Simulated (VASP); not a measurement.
# InP (Imm2) in VASP: further runs

Runs on InP. Level: r2SCAN. Tasks: single point.

All numbers are computed with VASP 6.6.1; they aren't measurements. Logs are shortened: lines on timing, memory, paths and dates and some standing lists are left out, and cuts for length are marked.

## 1. The cell of the first run

Symmetry: Imm2, No. 44, orthorhombic system. The conventional cell has a = 4.108 Å, b = 4.181 Å, c = 5.861 Å, α = 90.00°, β = 90.00°, γ = 90.00°. In (site symmetry mm2) has 4 P at 2.52 to 2.55 Å within 3.3 Å. P (site symmetry mm2) has 4 In at 2.52 to 2.55 Å within 3.3 Å.

## 2. Single point, r2SCAN (strain +0.0175 x Voigt [0, 0, 0, 0, 0, 1])

Contents of POSCAR:

```
InP
1.0
    0.0256418750      2.9305000000      2.9305000000
    2.9305000000      0.0256418750      2.9305000000
    2.9561418750      2.9561418750      0.0000000000
In P
1 1
Direct
    0.0000000000      0.0000000000      0.0000000000
    0.7500000000      0.7500000000      0.7500000000
```

Contents of INCAR.step1:

```
ALGO = Normal
EDIFF = 1E-4
ENCUT = 520
GGA = PE
ISMEAR = 0
LASPH = True
LCHARG = False
LREAL = False
LWAVE = True
NBANDS = 16
NELM = 100
PREC = Accurate
SIGMA = 0.05
```

Contents of INCAR.step2:

```
ALGO = Normal
EDIFF = 1E-7
ENCUT = 520
ISIF = 2
ISMEAR = 0
ISTART = 1
LASPH = True
LCHARG = True
LELF = True
LMIXTAU = True
LREAL = False
LVHAR = True
LWAVE = False
METAGGA = R2SCAN
NBANDS = 16
NELM = 100
PREC = Accurate
SIGMA = 0.05
```

Contents of KPOINTS:

```
k-points
0
Gamma
  8 8 8
```

Potentials or basis: VASP PAW PBE potentials, release 64 (In_d, P).

On the command line:

```
$ cat potpaw_PBE.64/In_d/POTCAR potpaw_PBE.64/P/POTCAR > POTCAR
$ cp INCAR.step1 INCAR
$ mpirun -np 1 vasp_std > vasp.out
$ cp INCAR.step2 INCAR
$ mpirun -np 1 vasp_std > vasp.out
```

OUTCAR:

```text
EDIFF = 1E-7
   ENCUT = 520
   ISIF = 2
   ISMEAR = 0
   ISTART = 1
   LASPH = True
   LREAL = False
   METAGGA = R2SCAN
   NELM = 100
   PREC = Accurate

 ion  position               nearest neighbor table
   1  0.000  0.000  0.000-   2 2.52   2 2.52   2 2.55   2 2.55
   2  0.750  0.750  0.750-   1 2.52   1 2.52   1 2.55   1 2.55

  LATTYP: Found a body centered orthorhombic cell.
 ALAT       =     4.1080897571
 B/A-ratio  =     1.0176544767
 C/A-ratio  =     1.4266971625

  Lattice vectors:

 A1 = (   2.9305000000,   0.0256418750,  -2.9305000000)
 A2 = (  -2.9305000000,  -0.0256418750,  -2.9305000000)
 A3 = (   0.0256418750,   2.9305000000,   2.9305000000)

Analysis of symmetry for initial positions (statically):
=====================================================================
 Subroutine PRICEL returns:
 Original cell was already a primitive cell.

 Routine SETGRP: Setting up the symmetry group for a
 body centered orthorhombic supercell.

 Subroutine GETGRP returns: Found  4 space group operations
 (whereof  4 operations were pure point group operations)
 out of a pool of  8 trial point group operations.

The static configuration has the point symmetry C_2v.

Analysis of symmetry for dynamics (positions and initial velocities):
=====================================================================
 Subroutine PRICEL returns:
 Original cell was already a primitive cell.

 Routine SETGRP: Setting up the symmetry group for a
 body centered orthorhombic supercell.

 Subroutine GETGRP returns: Found  4 space group operations
 (whereof  4 operations were pure point group operations)
 out of a pool of  8 trial point group operations.

The dynamic configuration has the point symmetry C_2v.

 Subroutine INISYM returns: Found  4 space group operations
 (whereof  4 operations are pure point group operations),
 and found     1 'primitive' translations

----------------------------------------------------------------------------------------

                                     Primitive cell

  volume of cell :      50.3294

  direct lattice vectors                    reciprocal lattice vectors
     0.025641875  2.930500000  2.930500000    -0.172125446  0.172125446  0.170619348
     2.930500000  0.025641875  2.930500000     0.172125446 -0.172125446  0.170619348
     2.956141875  2.956141875  0.000000000     0.169139379  0.169139379 -0.170619348
[... 76 lines left out ...]
   ISTART =      1    job   : 0-new  1-cont  2-samecut
   ICHARG =      0    charge: 1-file 2-atom 10-const
   ISPIN  =      1    spin polarized calculation?
   LNONCOLLINEAR =      F non collinear calculations
   LSORBIT =      F    spin-orbit coupling
   LASPH  =      T    aspherical Exc in radial PAW
   ENCUT  =  520.0 eV  38.22 Ry    6.18 a.u.   7.71  7.71  7.77*2*pi/ulx,y,z
   NELM   =    100;   NELMIN=  2; NELMDL=  0     # of ELM steps
   EDIFF  = 0.1E-06   stopping-criterion for ELM
   LREAL  =      F    real-space projection
   EDIFFG = 0.1E-05   stopping-criterion for IOM
   NSW    =      0    number of steps for IOM
   IBRION =     -1    ionic relax: 0-MD 1-quasi-New 2-CG
   NFREE  =      0    steps in history (QN), initial steepest desc. (CG)
   ISIF   =      2    stress and relaxation
   ISYM   =      2    0-nonsym 1-usesym 2-fastsym
   POTIM  = 0.5000    time-step for ionic-motion
   TEBEG  =    0.0;   TEEND  =   0.0 temperature during run
   PSTRESS=    0.0 pullay stress
   NELECT =      18.0000    total number of electrons
   NUPDOWN=      -1.0000    fix difference up-down
   EMIN   =  10.00;   EMAX   =-10.00  energy-range for DOS
   EFERMI =   0.00;   METHOD = LEGACY
   ISMEAR =     0;   SIGMA  =   0.05  broadening in eV -4-tet -1-fermi 0-gaus
   EFERMI_NEDOS =   21; number of points for ismear=-14 and -15
   IALGO  =     38    algorithm
   IMIX   =      4    mixing-type and parameters
     AMIX     =   0.40;   BMIX     =  1.00
     AMIX_MAG =   1.60;   BMIX_MAG =  1.00
  volume/ion in A,a.u.               =      25.16       169.82
  Fermi-wavevector in a.u.,A,eV,Ry     =   1.162051  2.195957 18.372784  1.350362
  Thomas-Fermi vector in A             =   2.298616
   LORBIT       =      0    0 simple, 1 ext, 2 COOP (PROOUT), +10 PAW based schemes
   METAGGA = R2SCAN    functional components
   LHFCALC =     F    Hartree Fock is set to
   AEXX    =    0.0000 exact exchange contribution
   IVDW    =     0    specifies the selected vdW correction
   LEPSILON=     F    determine dielectric tensor
   LRPA    =     F    only Hartree local field effects (RPA)
 non-spin polarized calculation
 Gauss-broadening in eV      SIGMA  =   0.05
  energy-cutoff  :      520.00
  volume of cell :       50.33
 maximum number of plane-waves:      1371
   NGX = 15   NGY = 15   NGZ = 15

 number of electron      18.0000004 magnetization

 Free energy of the ion-electron system (eV)
  ---------------------------------------------------
  ext. energy  EPLUGINS =         0.00000000
  ---------------------------------------------------
  free energy    TOTEN  =       -32.28801597 eV

  energy without entropy =      -32.28801597  energy(sigma->0) =      -32.28801597

 E-fermi :   5.2369     XC(G=0):  -9.8820

 val. band max:        5.0405303944   @ k =   0.0000   0.0000   0.0000
 cond. band min:       6.1775736594   @ k =   0.0000   0.0000   0.0000
 fundamental gap:      1.1370432650
 Fermi energy:         5.2368783749

 k-point     1 :       0.0000    0.0000    0.0000
  band No.  band energies     occupation
      1      -9.6486      2.00000
      2      -9.6439      2.00000
      3      -9.6381      2.00000
      4      -9.4639      2.00000
      5      -9.4637      2.00000
      6      -6.9884      2.00000
[... 433 lines left out ...]
      3      -9.6073      2.00000
      4      -9.4750      2.00000
      5      -9.4528      2.00000
      6      -6.3154      2.00000
[... 8 lines left out ...]
     15      14.9537      0.00000
     16      15.9341      0.00000

 [... further k-points ...]
[... 5 lines left out ...]
  --------------------------------------------------------------------------------------
  -------------------------------------------------------------------------------------
  Total        0.5062905      0.5062905      0.5034891     -0.4117205      0.0000000      0.0000000
  in kB       16.1171564     16.1171564     16.0279774    -13.1066342      0.0000000      0.0000000
  external PRESSURE =      16.0874301 kB  Pullay stress =       0.0000000 kB

 VOLUME and BASIS-vectors are now :
 -----------------------------------------------------------------------------
  energy-cutoff  :      520.00
  volume of cell :       50.33
      direct lattice vectors                 reciprocal lattice vectors
     0.025641875  2.930500000  2.930500000    -0.172125446  0.172125446  0.170619348
     2.930500000  0.025641875  2.930500000     0.172125446 -0.172125446  0.170619348
     2.956141875  2.956141875  0.000000000     0.169139379  0.169139379 -0.170619348

 POSITION                                       TOTAL-FORCE (eV/Angst)
 -----------------------------------------------------------------------------------
      0.00000      0.00000      0.00000         0.000000      0.000000     -0.148965
      4.43421      4.43421      4.39575        -0.000000     -0.000000      0.148965
 -----------------------------------------------------------------------------------
    total drift:                               -0.000001     -0.000001     -0.000236

  FREE ENERGIE OF THE ION-ELECTRON SYSTEM (eV)
  ---------------------------------------------------
  free  energy   TOTEN  =       -32.2880159671 eV

  energy  without entropy=      -32.2880159671  energy(sigma->0) =      -32.28801597
```

Wall time 2.6 min (1 thread of Intel Xeon Platinum 8259CL at 2.50GHz (Skylake/Cascade Lake), shared host); peak memory 0.23 GiB.

What came out:

```yaml
Free_energy: -32.2880 eV
Pressure: 1.6 GPa
Largest_force: 0.149 eV/Å
Band_gap_on_the_k_mesh: 1.14 eV, direct
```

Forces on the atoms (eV/Å):
```
In   0.000  0.000 -0.149
P    0.000  0.000  0.149
```

Levels at points of the mesh, in eV from the valence-band top:
| k point | band 7 | band 8 | band 9 | band 10 | band 11 | band 12 |
| --- | --- | --- | --- | --- | --- | --- |
| (0.00, 0.00, 0.00) | -0.05 | -0.03 | 0.00 | 1.14 | 4.30 | 4.42 |
| (0.50, 0.00, 0.00) | -5.92 | -1.07 | -1.07 | 1.78 | 5.04 | 5.16 |
| (0.50, 0.50, 0.00) | -5.91 | -2.52 | -2.36 | 1.96 | 2.55 | 9.86 |
| (0.00, 0.00, 0.50) | -5.90 | -1.00 | -1.00 | 1.90 | 5.11 | 5.23 |
| (0.50, 0.00, 0.50) | -5.91 | -2.44 | -2.44 | 1.98 | 2.52 | 9.80 |

Caveat: the cell differs from its parent crystal (strain +0.0175 x Voigt [0, 0, 0, 0, 0, 1]); the PAW data sets were made with another functional, which shifts forces and pressure a little; spin-orbit coupling is left out, which moves the levels of the heavy elements.

## 3. Single point, r2SCAN (strain +0.0125 x Voigt [0, 0, 0, 0, 0, 1])

Contents of POSCAR:

```
InP
1.0
    0.0183156250      2.9305000000      2.9305000000
    2.9305000000      0.0183156250      2.9305000000
    2.9488156250      2.9488156250      0.0000000000
In P
1 1
Direct
    0.0000000000      0.0000000000      0.0000000000
    0.7500000000      0.7500000000      0.7500000000
```

Contents of INCAR.step1:

```
SYSTEM = InP
PREC = Accurate ; ENCUT = 520
ISMEAR = 0 ; SIGMA = 0.05
LREAL = .False. ; LASPH = .True.
NELM = 80 ; NBANDS = 16
GGA = PE ; ALGO = Normal
EDIFF = 1E-4 ; LWAVE = .True.
LCHARG = .False.
```

Contents of INCAR.step2:

```
SYSTEM = InP
PREC = Accurate ; ENCUT = 520
EDIFF = 1E-6 ; ISMEAR = 0
SIGMA = 0.05 ; LREAL = .False.
LASPH = .True. ; NELM = 80
ALGO = Normal ; ISIF = 2
LWAVE = .False. ; LCHARG = .False.
METAGGA = R2SCAN ; LMIXTAU = .True.
NBANDS = 16 ; ISTART = 1
```

Contents of KPOINTS:

```
Automatic mesh
0
Gamma
  8 8 8
  0 0 0
```

Potentials or basis: VASP PAW PBE potentials, release 64 (In_d, P).

On the command line:

```
$ cat potpaw_PBE.64/In_d/POTCAR potpaw_PBE.64/P/POTCAR > POTCAR
$ cp INCAR.step1 INCAR
$ mpirun -np 1 vasp_std > vasp.out
$ cp INCAR.step2 INCAR
$ mpirun -np 1 vasp_std > vasp.out
```

OUTCAR:

```text
SYSTEM = InP
   PREC = Accurate
   ENCUT = 520
   EDIFF = 1E-6
   ISMEAR = 0
   LREAL = .False.
   LASPH = .True.
   NELM = 80
   ISIF = 2
   METAGGA = R2SCAN
   ISTART = 1

 ion  position               nearest neighbor table
   1  0.000  0.000  0.000-   2 2.53   2 2.53   2 2.55   2 2.55
   2  0.750  0.750  0.750-   1 2.53   1 2.53   1 2.55   1 2.55

  LATTYP: Found a body centered orthorhombic cell.
 ALAT       =     4.1184506393
 B/A-ratio  =     1.0125786164
 C/A-ratio  =     1.4231079873

  Lattice vectors:

 A1 = (   2.9305000000,   0.0183156250,  -2.9305000000)
 A2 = (  -2.9305000000,  -0.0183156250,  -2.9305000000)
 A3 = (   0.0183156250,   2.9305000000,   2.9305000000)

Analysis of symmetry for initial positions (statically):
=====================================================================
 Subroutine PRICEL returns:
 Original cell was already a primitive cell.

 Routine SETGRP: Setting up the symmetry group for a
 body centered orthorhombic supercell.

 Subroutine GETGRP returns: Found  4 space group operations
 (whereof  4 operations were pure point group operations)
 out of a pool of  8 trial point group operations.

The static configuration has the point symmetry C_2v.

[... 161 lines left out ...]

 val. band max:        5.0320279966   @ k =   0.0000   0.0000   0.0000
 cond. band min:       6.1793920144   @ k =   0.0000   0.0000   0.0000
 fundamental gap:      1.1473640179
 Fermi energy:         5.2406233519

 k-point     1 :       0.0000    0.0000    0.0000
  band No.  band energies     occupation
      1      -9.6471      2.00000
      2      -9.6436      2.00000
      3      -9.6396      2.00000
      4      -9.4639      2.00000
      5      -9.4638      2.00000
      6      -6.9884      2.00000
[... 433 lines left out ...]
      3      -9.6079      2.00000
      4      -9.4749      2.00000
      5      -9.4530      2.00000
      6      -6.3181      2.00000
[... 8 lines left out ...]
     15      14.9591      0.00000
     16      15.9502      0.00000

 [... further k-points ...]

------------------------ aborting loop because EDIFF is reached ----------------------------------------

  FORCE on cell =-STRESS in cart. coord.  units (eV):
  Direction    XX          YY          ZZ          XY          YZ          ZX
  --------------------------------------------------------------------------------------
  -------------------------------------------------------------------------------------
  Total        0.5013041      0.5013041      0.4999534     -0.2940853      0.0000000      0.0000000
  in kB       15.9578236     15.9578236     15.9148270     -9.3615056      0.0000000      0.0000000
  external PRESSURE =      15.9434914 kB  Pullay stress =       0.0000000 kB

 VOLUME and BASIS-vectors are now :
 -----------------------------------------------------------------------------
  energy-cutoff  :      520.00
  volume of cell :       50.33
      direct lattice vectors                 reciprocal lattice vectors
     0.018315625  2.930500000  2.930500000    -0.171692426  0.171692426  0.170619348
     2.930500000  0.018315625  2.930500000     0.171692426 -0.171692426  0.170619348
     2.948815625  2.948815625  0.000000000     0.169559601  0.169559601 -0.170619348

 POSITION                                       TOTAL-FORCE (eV/Angst)
 -----------------------------------------------------------------------------------
      0.00000      0.00000      0.00000         0.000000      0.000000     -0.106405
      4.42322      4.42322      4.39575        -0.000000     -0.000000      0.106405
 -----------------------------------------------------------------------------------
    total drift:                                0.000000      0.000000     -0.000072

  FREE ENERGIE OF THE ION-ELECTRON SYSTEM (eV)
  ---------------------------------------------------
  free  energy   TOTEN  =       -32.2897995757 eV

  energy  without entropy=      -32.2897995757  energy(sigma->0) =      -32.28979958
```

OSZICAR.step1:

```text
N       E                     dE             d eps       ncg     rms          rms(c)
DAV:   1     0.112637020264E+03    0.11264E+03   -0.84309E+03  3072   0.126E+03
DAV:   2    -0.974618387663E+00   -0.11361E+03   -0.10832E+03  3288   0.301E+02
DAV:   3    -0.859513081169E+01   -0.76205E+01   -0.75812E+01  4064   0.762E+01
DAV:   4    -0.879246016619E+01   -0.19733E+00   -0.19726E+00  3840   0.131E+01
DAV:   5    -0.880168820004E+01   -0.92280E-02   -0.92278E-02  4536   0.245E+00    0.570E+00
DAV:   6    -0.840727074606E+01    0.39442E+00   -0.62099E-01  4856   0.129E+01    0.342E+00
DAV:   7    -0.837775944837E+01    0.29511E-01   -0.16251E-01  4392   0.321E+00    0.126E+00
DAV:   8    -0.837813483667E+01   -0.37539E-03   -0.15769E-02  3824   0.149E+00    0.330E-01
DAV:   9    -0.837874971964E+01   -0.61488E-03   -0.13014E-03  3920   0.386E-01    0.157E-01
DAV:  10    -0.837889853997E+01   -0.14882E-03   -0.23740E-04  3816   0.211E-01    0.929E-02
DAV:  11    -0.837897539894E+01   -0.76859E-04   -0.14286E-04  3656   0.111E-01
   1 F= -.83789754E+01 E0= -.83789754E+01  d E =-.149128E-15
```

Run time: 2.4 min. Hardware: 1 thread of Intel Xeon Platinum 8259CL at 2.50GHz (Skylake/Cascade Lake), shared host; peak memory 0.23 GiB.

Results:

```
Free energy            : -32.2898 eV
Pressure               : 1.6 GPa
Largest force          : 0.106 eV/Å
Band gap on the k mesh : 1.15 eV, direct
```

Forces in eV/Å, atoms in the order of the input:
```
In   0.000  0.000 -0.106
P    0.000  0.000  0.106
```

Stress tensor (GPa, compression positive):
```
 1.60 -0.94  0.00
-0.94  1.60  0.00
 0.00  0.00  1.59
```

Levels at points of the mesh, in eV from the valence-band top:
| k point | band 5 | band 6 | band 7 | band 8 | band 9 | band 10 | band 11 | band 12 | band 13 | band 14 |
| --- | --- | --- | --- | --- | --- | --- | --- | --- | --- | --- |
| (0.00, 0.00, 0.00) | -14.50 | -12.02 | -0.04 | -0.02 | 0.00 | 1.15 | 4.34 | 4.43 | 4.51 | 9.11 |
| (0.50, 0.00, 0.00) | -14.48 | -10.18 | -5.91 | -1.05 | -1.05 | 1.80 | 5.08 | 5.16 | 7.53 | 10.08 |
| (0.50, 0.50, 0.00) | -14.46 | -9.54 | -5.90 | -2.49 | -2.37 | 1.98 | 2.54 | 9.87 | 10.30 | 10.30 |
| (0.00, 0.00, 0.50) | -14.48 | -10.24 | -5.90 | -1.00 | -1.00 | 1.89 | 5.12 | 5.21 | 7.54 | 10.07 |
| (0.50, 0.00, 0.50) | -14.46 | -9.53 | -5.90 | -2.43 | -2.43 | 1.99 | 2.53 | 9.84 | 10.29 | 10.33 |

Caveat: the cell differs from its parent crystal (strain +0.0125 x Voigt [0, 0, 0, 0, 0, 1]); the PAW data sets were made with another functional, which shifts forces and pressure a little; spin-orbit coupling is left out, which moves the levels of the heavy elements.
